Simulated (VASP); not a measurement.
Write the native input for VASP 6.6.1 that does the following.

```
Task                   : single point
Functional             : r2SCAN
Potentials or basis    : VASP PAW PBE potentials, release 64 (H)
Cutoff                 : 550 eV
k mesh                 : 6 × 6 × 4
Occupations            : gaussian, width 0.1 eV
Spin                   : no spin polarisation
Dipole correction      : no
Further INCAR settings : ALGO = Normal; EDIFF = 1e-06; NBANDS = 10
```

The system is H.

```xyz
4
Lattice="2.6235 -2.5669 0.0000 2.6235 2.5669 0.0000 0.0000 0.0000 4.1418" Properties=species:S:1:pos:R:3 pbc="T T T"
H     2.6235   -2.3271    0.2838
H     2.6235    0.2398    1.7872
H     2.6235   -0.2398    2.3547
H     2.6235    2.3271    3.8581
```

The input as run:

POSCAR

```
H
1.0
    2.6234813799     -2.5669048168      0.0000000000
    2.6234813799      2.5669048168      0.0000000000
    0.0000000000      0.0000000000      4.1418180000
H
4
Direct
    0.9532956300      0.0467043700      0.0685088900
    0.4532956300      0.5467043700      0.4314911100
    0.5467043700      0.4532956300      0.5685088900
    0.0467043700      0.9532956300      0.9314911100
```

INCAR.step1

```
SYSTEM = H
PREC = Accurate
ENCUT = 550
ISMEAR = 0
SIGMA = 0.1
LREAL = .False.
LASPH = .True.
NELM = 120
NBANDS = 10
GGA = PE
ALGO = Normal
EDIFF = 1E-5
LWAVE = .True.
LCHARG = .False.
GGA_COMPAT = .False.
```

INCAR.step2

```
SYSTEM = H
PREC = Accurate
ENCUT = 550
EDIFF = 1E-6
ISMEAR = 0
SIGMA = 0.1
LREAL = .False.
LASPH = .True.
NELM = 120
ALGO = Normal
ISIF = 2
LWAVE = .False.
LCHARG = .True.
METAGGA = R2SCAN
LMIXTAU = .True.
LELF = .True.
LVHAR = .True.
NBANDS = 10
ISTART = 1
GGA_COMPAT = .False.
```

KPOINTS

```
Automatic mesh
0
Gamma
  6 6 4
  0 0 0
```

Potentials or basis: VASP PAW PBE potentials, release 64 (H).

Run with:

```console
$ cat potpaw_PBE.64/H/POTCAR > POTCAR
$ cp INCAR.step1 INCAR
$ mpirun -np 1 vasp_std > vasp.out
$ cp INCAR.step2 INCAR
$ mpirun -np 1 vasp_std > vasp.out
```

Results of the run:

```yaml
Pressure: -0.1 GPa
Largest_force: 0.029 eV/Å
Band_gap_on_the_k_mesh: 10.10 eV (least direct gap 10.71 eV)
```

Caveat: the PAW data sets were made with another functional, which shifts forces and pressure a little.

Run time: 64 s on 1 thread of Intel Xeon 8481C, with other jobs on the host, peak memory 0.16 GiB.
